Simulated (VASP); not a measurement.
# SiO2 in VASP: further runs, part 2 of 2

VASP 6.6.1.

**3. Relaxation of cell and atoms, PBEsol**

This run uses another cell than the first one, of 14.96 Å³/atom.

Contents of INCAR:

```
SYSTEM = SiO2
PREC = Accurate
ENCUT = 600
EDIFF = 1E-7
ISMEAR = 0
SIGMA = 0.02
LREAL = .False.
LASPH = .True.
NELM = 100
ALGO = Normal
ISIF = 3
LWAVE = .False.
LCHARG = .False.
GGA = PS
IBRION = 2
NSW = 100
EDIFFG = -0.005
```

Contents of KPOINTS:

```
Automatic mesh
0
Gamma
  6 6 6
  0 0 0
```

Contents of POSCAR:

```
SiO2
1.0
   -2.4772904627      2.4772904627      3.6556712422
    2.4772904627     -2.4772904627      3.6556712422
    2.4772904627      2.4772904627     -3.6556712422
Si O
2 4
Direct
    0.0000000000      0.0000000000      0.0000000000
    0.7500000000      0.2500000000      0.5000000000
    0.3750000000      0.2217861300      0.3467861300
    0.9717861300      0.6250000000      0.8467861300
    0.7782138700      0.1250000000      0.1532138700
    0.8750000000      0.0282138700      0.6532138700
```

Potentials or basis: VASP PAW PBE potentials, release 64 (Si, O).

Run with:

```
> cat potpaw_PBE.64/Si/POTCAR potpaw_PBE.64/O/POTCAR > POTCAR
> mpirun -np 1 vasp_std > vasp.out
```

OUTCAR:

```text
SYSTEM = SiO2
   PREC = Accurate
   ENCUT = 600
   EDIFF = 1E-7
   ISMEAR = 0
   LREAL = .False.
   LASPH = .True.
   NELM = 100
   ISIF = 3
   GGA = PS
   IBRION = 2
   NSW = 100
   EDIFFG = -0.005

 ion  position               nearest neighbor table
   1  0.000  0.000  0.000-   3 1.61   4 1.61   6 1.61   5 1.61   2 3.08   2 3.08   2 3.08   2 3.08

   2  0.750  0.250  0.500-   3 1.61   4 1.61   5 1.61   6 1.61   1 3.08   1 3.08   1 3.08   1 3.08

   3  0.375  0.222  0.347-   1 1.61   2 1.61
   4  0.972  0.625  0.847-   1 1.61   2 1.61
   5  0.778  0.125  0.153-   2 1.61   1 1.61
   6  0.875  0.028  0.653-   1 1.61   2 1.61

  LATTYP: Found a body centered tetragonal cell.
 ALAT       =     4.9545809254
 C/A-ratio  =     1.4756732395

  Lattice vectors:

 A1 = (  -2.4772904627,   2.4772904627,   3.6556712422)
 A2 = (   2.4772904627,  -2.4772904627,   3.6556712422)
 A3 = (   2.4772904627,   2.4772904627,  -3.6556712422)

Analysis of symmetry for initial positions (statically):
=====================================================================
 Subroutine PRICEL returns:
 Original cell was already a primitive cell.

 Routine SETGRP: Setting up the symmetry group for a
 body centered tetragonal supercell.

 Subroutine GETGRP returns: Found  8 space group operations
 (whereof  4 operations were pure point group operations)
 out of a pool of 16 trial point group operations.

The static configuration has the point symmetry S_4 .
 The point group associated with its full space group is D_2d.

Analysis of symmetry for dynamics (positions and initial velocities):
=====================================================================
 Subroutine PRICEL returns:
 Original cell was already a primitive cell.

 Routine SETGRP: Setting up the symmetry group for a
 body centered tetragonal supercell.

 Subroutine GETGRP returns: Found  8 space group operations
 (whereof  4 operations were pure point group operations)
 out of a pool of 16 trial point group operations.

The dynamic configuration has the point symmetry S_4 .
 The point group associated with its full space group is D_2d.

 Subroutine INISYM returns: Found  8 space group operations
 (whereof  4 operations are pure point group operations),
 and found     1 'primitive' translations

----------------------------------------------------------------------------------------

                                     Primitive cell

  volume of cell :      89.7390

  direct lattice vectors                    reciprocal lattice vectors
    -2.477290463  2.477290463  3.655671242     0.000000000  0.201833417  0.136773787
     2.477290463 -2.477290463  3.655671242     0.201833417  0.000000000  0.136773787
     2.477290463  2.477290463 -3.655671242     0.201833417  0.201833417  0.000000000

  length of vectors
     5.063385064  5.063385064  5.063385064     0.243810987  0.243810987  0.285435556

  position of ions in fractional coordinates (direct lattice)
     0.000000000  0.000000000  0.000000000
     0.750000000  0.250000000  0.500000000
     0.375000000  0.221786130  0.346786130
     0.971786130  0.625000000  0.846786130
     0.778213870  0.125000000  0.153213870
     0.875000000  0.028213870  0.653213870

[... 59 lines left out ...]
 -0.333333 -0.333333  0.166667      8.000000
 -0.166667 -0.333333  0.166667      8.000000
 [... further k-points ...]
   k-points           NKPTS =     30   k-points in BZ     NKDIM =     30   number of bands    NBANDS=     20
   number of dos      NEDOS =    301   number of ions     NIONS =      6
   total plane-waves  NPLWV =  64000
   dimension x,y,z NGX =    40 NGY =   40 NGZ =   40
   dimension x,y,z NGXF=    80 NGYF=   80 NGZF=   80
   ions per type =               2   4
   NGX,Y,Z   is equivalent  to a cutoff of  13.13, 13.13, 13.13 a.u.
   NGXF,Y,Z  is equivalent  to a cutoff of  26.27, 26.27, 26.27 a.u.
 SYSTEM =  SiO2
   PREC   = accura    normal or accurate (medium, high low for compatibility)
   ISTART =      0    job   : 0-new  1-cont  2-samecut
   ICHARG =      2    charge: 1-file 2-atom 10-const
   ISPIN  =      1    spin polarized calculation?
   LNONCOLLINEAR =      F non collinear calculations
   LSORBIT =      F    spin-orbit coupling
   LASPH  =      T    aspherical Exc in radial PAW
   ENCUT  =  600.0 eV  44.10 Ry    6.64 a.u.  10.11 10.11 10.11*2*pi/ulx,y,z
   NELM   =    100;   NELMIN=  2; NELMDL= -5     # of ELM steps
   EDIFF  = 0.1E-06   stopping-criterion for ELM
   LREAL  =      F    real-space projection
   EDIFFG = -.5E-02   stopping-criterion for IOM
   NSW    =    100    number of steps for IOM
   IBRION =      2    ionic relax: 0-MD 1-quasi-New 2-CG
   NFREE  =      1    steps in history (QN), initial steepest desc. (CG)
   ISIF   =      3    stress and relaxation
   ISYM   =      2    0-nonsym 1-usesym 2-fastsym
   POTIM  = 0.5000    time-step for ionic-motion
   TEBEG  =    0.0;   TEEND  =   0.0 temperature during run
   PSTRESS=    0.0 pullay stress
   NELECT =      32.0000    total number of electrons
   NUPDOWN=      -1.0000    fix difference up-down
   EMIN   =  10.00;   EMAX   =-10.00  energy-range for DOS
   EFERMI =   0.00;   METHOD = LEGACY
   ISMEAR =     0;   SIGMA  =   0.02  broadening in eV -4-tet -1-fermi 0-gaus
   EFERMI_NEDOS =   21; number of points for ismear=-14 and -15
   IALGO  =     38    algorithm
   IMIX   =      4    mixing-type and parameters
     AMIX     =   0.40;   BMIX     =  1.00
     AMIX_MAG =   1.60;   BMIX_MAG =  1.00
  volume/ion in A,a.u.               =      14.96       100.93
  Fermi-wavevector in a.u.,A,eV,Ry     =   1.160908  2.193798 18.336674  1.347708
  Thomas-Fermi vector in A             =   2.297486
   LORBIT       =      0    0 simple, 1 ext, 2 COOP (PROOUT), +10 PAW based schemes
   GGA     = PS    functional components
   LHFCALC =     F    Hartree Fock is set to
   AEXX    =    0.0000 exact exchange contribution
   IVDW    =     0    specifies the selected vdW correction
   LEPSILON=     F    determine dielectric tensor
   LRPA    =     F    only Hartree local field effects (RPA)
 conjugate gradient relaxation of ions
 non-spin polarized calculation
 Gauss-broadening in eV      SIGMA  =   0.02
  energy-cutoff  :      600.00
  volume of cell :       89.74
 maximum number of plane-waves:      3016
   NGX = 21   NGY = 21   NGZ = 21

--------------------------------------- Ionic step        1  -------------------------------------------

 number of electron      32.0000000 magnetization

 Free energy of the ion-electron system (eV)
  ---------------------------------------------------
  ext. energy  EPLUGINS =         0.00000000
  ---------------------------------------------------
  free energy    TOTEN  =       -49.36219627 eV

  energy without entropy =      -49.36219627  energy(sigma->0) =      -49.36219627

------------------------ aborting loop because EDIFF is reached ----------------------------------------

  FORCE on cell =-STRESS in cart. coord.  units (eV):
  Direction    XX          YY          ZZ          XY          YZ          ZX
  --------------------------------------------------------------------------------------
  -------------------------------------------------------------------------------------
  Total        1.4307287      1.4307287      1.3856658      0.0000000      0.0000000      0.0000000
  in kB       25.5438804     25.5438804     24.7393395      0.0000000      0.0000000      0.0000000
  external PRESSURE =      25.2757001 kB  Pullay stress =       0.0000000 kB
[... 107 lines left out ...]
--------------------------------------- Ionic step        4  -------------------------------------------

 number of electron      31.9999998 magnetization

 Free energy of the ion-electron system (eV)
  ---------------------------------------------------
  ext. energy  EPLUGINS =         0.00000000
  ---------------------------------------------------
  free energy    TOTEN  =       -49.37302934 eV

  energy without entropy =      -49.37302934  energy(sigma->0) =      -49.37302934

 E-fermi :  -0.4596     XC(G=0):  -8.2467

 val. band max:       -0.5882486061   @ k =   0.0000   0.0000   0.0000
 cond. band min:       5.2238346324   @ k =   0.0000   0.0000   0.0000
 fundamental gap:      5.8120832385
 Fermi energy:        -0.4595566358

 k-point     1 :       0.0000    0.0000    0.0000
  band No.  band energies     occupation
      1     -19.6690      2.00000
      2     -17.5988      2.00000
      3     -17.5988      2.00000
      4     -17.5378      2.00000
      5      -9.7972      2.00000
      6      -6.0958      2.00000
[... 541 lines left out ...]
     19       9.2479      0.00000
     20       9.6136      0.00000

 [... further k-points ...]

------------------------ aborting loop because EDIFF is reached ----------------------------------------

  FORCE on cell =-STRESS in cart. coord.  units (eV):
  Direction    XX          YY          ZZ          XY          YZ          ZX
  --------------------------------------------------------------------------------------
  -------------------------------------------------------------------------------------
  Total        0.0262906      0.0262906      0.0202832      0.0000000      0.0000000      0.0000000
  in kB        0.4630271      0.4630271      0.3572262      0.0000000      0.0000000      0.0000000
  external PRESSURE =       0.4277602 kB  Pullay stress =       0.0000000 kB
[... 21 lines left out ...]
  FREE ENERGIE OF THE ION-ELECTRON SYSTEM (eV)
  ---------------------------------------------------
  free  energy   TOTEN  =       -49.3730293352 eV

  energy  without entropy=      -49.3730293352  energy(sigma->0) =      -49.37302934

 reached required accuracy - stopping structural energy minimisation
```

Run time: 3.6 min. Hardware: 1 thread of Intel Xeon Platinum 8488C (Sapphire Rapids), shared host; peak memory 0.26 GiB.

Results:

* Free energy: -49.3730 eV
* Relaxed volume: 15.16 Å³/atom
* Relaxed cell: a = 5.086 Å, b = 5.086 Å, c = 5.086 Å, α = 121.41°, β = 121.41°, γ = 87.57°
* Space group after relaxing (to 0.1 Å): I-42d (No. 122)
* Energy gained by relaxing: 1.8 meV/atom
* Ionic steps: 4
* Pressure after relaxing: 0.0 GPa
* Band gap on the k mesh: 5.81 eV

Forces in eV/Å, atoms in the order of the input:
```
Si   0.000  0.000  0.000
Si   0.000  0.000  0.000
O   -0.002  0.000  0.000
O    0.000 -0.002  0.000
O    0.000  0.002  0.000
O    0.002  0.000  0.000
```

Step by step:
| step | energy change (eV) | largest force (eV/Å) | pressure (GPa) | volume (Å³) |
| --- | --- | --- | --- | --- |
| 1 | 0.0000 | 0.1661 | 2.53 | 89.74 |
| 2 | 0.0113 | 0.2422 | -3.38 | 92.84 |
| 3 | -0.0108 | 0.0056 | 0.00 | 91.00 |
| 4 | -0.0108 | 0.0024 | 0.04 | 90.97 |

Final structure:
```xyz
6
Lattice="-2.4887 2.4887 3.6720 2.4887 -2.4887 3.6720 2.4887 2.4887 -3.6720" Properties=species:S:1:pos:R:3 pbc="T T T"
Si    0.0000    0.0000    0.0000
Si    0.0000    2.4887    1.8360
O     0.4850    1.2443    0.9180
O     1.2443    2.9737    2.7540
O    -1.2443    2.0037    2.7540
O    -0.4850    3.7330    0.9180
```

Caveat: the PAW data sets were made with another functional, which shifts forces and pressure a little.

**4. Single point, PBEsol**

Contents of INCAR:

```
SYSTEM = SiO2
  ALGO = Normal
  EDIFF = 1E-6
  ENCUT = 520
  GGA = PS
  ISIF = 2
  ISMEAR = 0
  LASPH = .True.
  LCHARG = .True.
  LELF = .True.
  LREAL = Auto
  LVHAR = .True.
  LWAVE = .False.
  NBANDS = 82
  NELM = 80
  PREC = Accurate
  SIGMA = 0.02
```

Contents of KPOINTS:

```
Automatic mesh
0
Gamma
  2 2 2
  0.5 0.5 0.5
```

Contents of POSCAR:

```
SiO2
1.0
    4.9817497440      4.9817497440      0.0000000000
    4.9817497440     -4.9817497440      0.0000000000
    0.0000000000      0.0000000000     -7.3354252818
Si O
8 16
Direct
    0.5000000000      0.0000000000      0.5000000000
    0.5000000000      0.5000000000      0.0000000000
    0.0000000000      0.5000000000      0.5000000000
    0.0000000000      0.0000000000      0.0000000000
    0.2500000000      0.2500000000      0.2500000000
    0.2500000000      0.7500000000      0.7500000000
    0.7500000000      0.7500000000      0.2500000000
    0.7500000000      0.2500000000      0.7500000000
    0.1732143199      0.4232143199      0.3750000000
    0.1732143199      0.9232143199      0.8750000000
    0.6732143199      0.9232143199      0.3750000000
    0.6732143199      0.4232143199      0.8750000000
    0.4232143199      0.3267856801      0.1250000000
    0.4232143199      0.8267856801      0.6250000000
    0.9232143199      0.8267856801      0.1250000000
    0.9232143199      0.3267856801      0.6250000000
    0.0767856801      0.1732143199      0.1250000000
    0.0767856801      0.6732143199      0.6250000000
    0.5767856801      0.6732143199      0.1250000000
    0.5767856801      0.1732143199      0.6250000000
    0.3267856801      0.0767856801      0.3750000000
    0.3267856801      0.5767856801      0.8750000000
    0.8267856801      0.5767856801      0.3750000000
    0.8267856801      0.0767856801      0.8750000000
```

Run with:

```
> cat potpaw_PBE.64/Si/POTCAR potpaw_PBE.64/O/POTCAR > POTCAR
> mpirun -np 1 vasp_std > vasp.out
```

Wall time 84 s (1 thread of Intel Xeon Platinum 8488C (Sapphire Rapids), shared host); peak memory 0.37 GiB.

The run converged. Its results:

| Property | Result |
| --- | --- |
| Free energy | -197.4567 eV |
| Pressure | 0.5 GPa |
| Largest force | 0.021 eV/Å |

Forces on the atoms (eV/Å):
```
Si   0.000  0.000  0.000
Si   0.000  0.000  0.000
Si   0.000  0.000  0.000
Si   0.000  0.000  0.000
Si   0.000  0.000  0.000
Si   0.000  0.000  0.000
Si   0.000  0.000  0.000
Si   0.000  0.000  0.000
O    0.021  0.000  0.000
O    0.021  0.000  0.000
O    0.021  0.000  0.000
O    0.021  0.000  0.000
O    0.000  0.021  0.000
O    0.000  0.021  0.000
O    0.000  0.021  0.000
O    0.000  0.021  0.000
O    0.000 -0.021  0.000
O    0.000 -0.021  0.000
O    0.000 -0.021  0.000
O    0.000 -0.021  0.000
O   -0.021  0.000  0.000
O   -0.021  0.000  0.000
O   -0.021  0.000  0.000
O   -0.021  0.000  0.000
```

Levels at points of the mesh, in eV from the Fermi level:
```tsv
k point	band 60	band 61	band 62	band 63	band 64	band 65	band 66	band 67	band 68	band 69
(0.25, 0.25, 0.25)	-0.31	-0.28	-0.28	-0.26	-0.17	6.61	8.19	8.25	8.25	9.01
```

Caveat: the PAW data sets were made with another functional, which shifts forces and pressure a little.

**5. Single point, PBEsol**

Contents of INCAR:

```
SYSTEM = SiO2
ALGO     = Normal         ! electronic algorithm
EDIFF    = 1E-6           ! SCF threshold, eV
ENCUT    = 600            ! plane-wave cutoff, eV
GGA      = PS             ! functional
GGA_COMPAT= .False.      
ISIF     = 2              ! what is computed and relaxed
ISMEAR   = 0              ! smearing method
LASPH    = .True.         ! aspherical terms in the spheres
LCHARG   = .False.        ! write CHGCAR
LREAL    = .False.        ! projectors in reciprocal space
LWAVE    = .False.        ! write WAVECAR
NBANDS   = 82             ! bands
NELM     = 120            ! most SCF steps
PREC     = Accurate       ! precision mode
SIGMA    = 0.02           ! smearing width, eV
```

KPOINTS is that of step 4.

Contents of POSCAR:

```
SiO2
1.0
    4.9817497440      4.9817497440      0.0000000000
    4.9817497440     -4.9817497440      0.0000000000
    0.0000000000      0.0000000000     -7.3354252818
Si O
8 16
Direct
    0.4992644745     -0.0007430904      0.4987977815
    0.4991059768      0.4998484956     -0.0011918418
   -0.0005682506      0.4994856540      0.4987261002
   -0.0007679162      0.0001138007     -0.0012834813
    0.2495756241      0.2495542536      0.2488691843
    0.2489756770      0.7497347425      0.7488934336
    0.7495329445      0.7496532374      0.2486551449
    0.7489191442      0.2498228292      0.7486307386
    0.1730659733      0.4225748374      0.3743064700
    0.1722319481      0.9233906402      0.8733771945
    0.6727461526      0.9225104376      0.3741140566
    0.6719241021      0.4233198381      0.8731514284
    0.4227784486      0.3264689416      0.1238871991
    0.4223227332      0.8260651790      0.6237701031
    0.9225564623      0.8267955041      0.1236309216
    0.9221370489      0.3263094837      0.6234797744
    0.0762179502      0.1731965845      0.1237917674
    0.0758033212      0.6727077339      0.6239621585
    0.5762179575      0.6729705761      0.1237351096
    0.5757599952      0.1725736898      0.6238266864
    0.3262553333      0.0759562947      0.3734572938
    0.3254580196      0.5767903212      0.8744307302
    0.8266581662      0.5762326060      0.3731706689
    0.8258056225      0.0770232459      0.8740847834
```

Run with:

```
> cat potpaw_PBE.64/Si/POTCAR potpaw_PBE.64/O/POTCAR > POTCAR
> mpirun -np 1 vasp_std > vasp.out
```

It took 4 min on 1 thread of Oxide Virtual Turin-like, shared host; peak memory 0.44 GiB.

The run converged. Its results:

```
Free energy            : -197.5026 eV
Pressure               : 0.3 GPa
Largest force          : 0.020 eV/Å
Band gap on the k mesh : 6.78 eV
```

Forces on the atoms (eV/Å):
```
Si   0.001  0.000  0.000
Si   0.001 -0.001  0.000
Si  -0.001  0.001 -0.001
Si   0.000  0.000 -0.001
Si   0.001  0.000  0.000
Si   0.000 -0.001  0.000
Si   0.000  0.001 -0.001
Si  -0.001  0.000  0.000
O    0.017 -0.001  0.001
O    0.018  0.000  0.000
O    0.018  0.000 -0.001
O    0.019  0.001 -0.001
O    0.000  0.017  0.000
O    0.000  0.018  0.000
O    0.000  0.019 -0.001
O    0.001  0.018 -0.001
O    0.000 -0.018  0.001
O    0.000 -0.018  0.001
O    0.001 -0.019  0.000
O    0.000 -0.019  0.000
O   -0.018  0.000  0.001
O   -0.018  0.001  0.001
O   -0.020  0.000 -0.001
O   -0.019  0.000  0.000
```

Levels at points of the mesh, in eV from the valence-band top:
```
           k point  band 60  band 61  band 62  band 63  band 64  band 65  band 66  band 67  band 68  band 69
(0.25, 0.25, 0.25)    -0.15    -0.12    -0.12    -0.10     0.00     6.78     8.36     8.42     8.42     9.18
```

Caveat: the PAW data sets were made with another functional, which shifts forces and pressure a little; a shifted mesh leaves out Γ, where band edges can lie. A k mesh can miss the band edges.

**6. The runs side by side**

```tsv
task	cell	k mesh	cutoff (eV)	gap on the mesh (eV)	pressure (GPa)	largest force (eV/Å)
single point	a = 5.085 Å, angles 121.3, 121.3, 87.7°, 6 atoms, atomic positions A	6 × 6 × 6	520	5.82	0.5	0.02
relaxation of cell and atoms	relaxed from a = 5.063 Å, angles 121.4, 121.4, 87.6°, 6 atoms, atomic positions B	6 × 6 × 6	600	5.81	0.0	-
single point	a = 7.045, b = 7.045, c = 7.335 Å, 24 atoms, atomic positions C	2 × 2 × 2, shifted	520	-	0.5	0.02
single point	a = 7.045, b = 7.045, c = 7.335 Å, 24 atoms, atomic positions D	2 × 2 × 2, shifted	600	6.78	0.3	0.02
```

Alike in all rows: level PBEsol; potentials or basis VASP PAW PBE potentials, release 64 (Si, O); no spin polarisation; smearing gaussian 0.02 eV.

Caveats: the PAW data sets were made with another functional, which shifts forces and pressure a little; a shifted mesh leaves out Γ, where band edges can lie (at least some runs).

Total energies depend on the potentials used, so only differences within one code and one set of settings carry meaning.
